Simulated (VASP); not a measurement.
Set up this calculation in VASP 6.6.1, as the native input.

```
Task                   : single point
Functional             : PBE
Potentials or basis    : VASP PAW PBE potentials, release 64 (O, H, C)
Cutoff                 : 520 eV
k mesh                 : 1 × 1 × 1
Occupations            : fermi-dirac, width 0.05 eV
Spin                   : no spin polarisation
Dipole correction      : no
Further INCAR settings : ALGO = Normal; EDIFF = 1e-06; NBANDS = 48
```

The structure of H12CO8 lies in POSCAR:

```
H12CO8
1.0
    6.0495890000      0.0000000000      0.0000000000
    0.0000000000      6.0495890000      0.0000000000
    0.0000000000      0.0000000000      6.0495890000
O H C
8 12 1
Direct
    0.4538324835      0.2302966367      0.1176774158
    1.1696166467      0.8435283785      0.5777582576
    0.2935571326      0.8148983344      0.1495142893
    0.8167331698      0.6207198539      0.1509854636
    0.6612680630      0.6521434762      0.8232625390
    0.5606000672      0.1666559497      0.6790874554
   -0.0733768856      0.0934939547      0.9936046895
    0.1179584266      0.3546521921      0.7847144657
    0.6201413022      0.2346936296      0.1559279482
    0.4310706066      0.0718395911      0.1142391657
    1.1343911132      0.9795541482      0.5130596475
    1.0393929240      0.7437364753      0.6135127527
    0.2717705285      0.7923844083      0.3280388139
    0.2202463671      0.7034031568      0.0591279837
    0.7910289443      0.7215035600      0.0165796387
    0.7386782805      0.6976837600      0.2737871945
    0.5991316104      0.8002196513      0.7754906986
    0.5443840896      0.6178105653      0.9504116726
    0.4924962671      0.2944993453      0.7435050546
    0.5148283627      0.2208579789      0.5290276744
    0.0256546354      0.2282138506      0.8903745362
```

One way to write it, as run:

INCAR

```
SYSTEM = H12CO8
PREC = Accurate
ENCUT = 520
EDIFF = 1E-6
ISMEAR = -1
SIGMA = 0.05
LREAL = .False.
LASPH = .True.
NELM = 120
ALGO = Normal
ISIF = 2
LWAVE = .False.
LCHARG = .True.
GGA = PE
LELF = .True.
LVHAR = .True.
NBANDS = 48
GGA_COMPAT = .False.
```

KPOINTS

```
regular mesh
0
Gamma
  1 1 1
  0 0 0
```

Potentials or basis: VASP PAW PBE potentials, release 64 (O, H, C).

The run is started by

```bash
$ cat potpaw_PBE.64/O/POTCAR potpaw_PBE.64/H/POTCAR potpaw_PBE.64/C/POTCAR > POTCAR
$ mpirun -np 1 vasp_gam > vasp.out
```

It gave:

| Property | Result |
| --- | --- |
| Pressure | 0.7 GPa |
| Largest force | 4.893 eV/Å |

Caveat: the k points lie up to 1.04 Å⁻¹ apart, too coarse for converged energies, forces and pressures; the atoms stand as in a frame of molecular dynamics.

It took 20 s on 1 thread of Intel Xeon 8481C (shared host), peak memory 0.31 GiB.
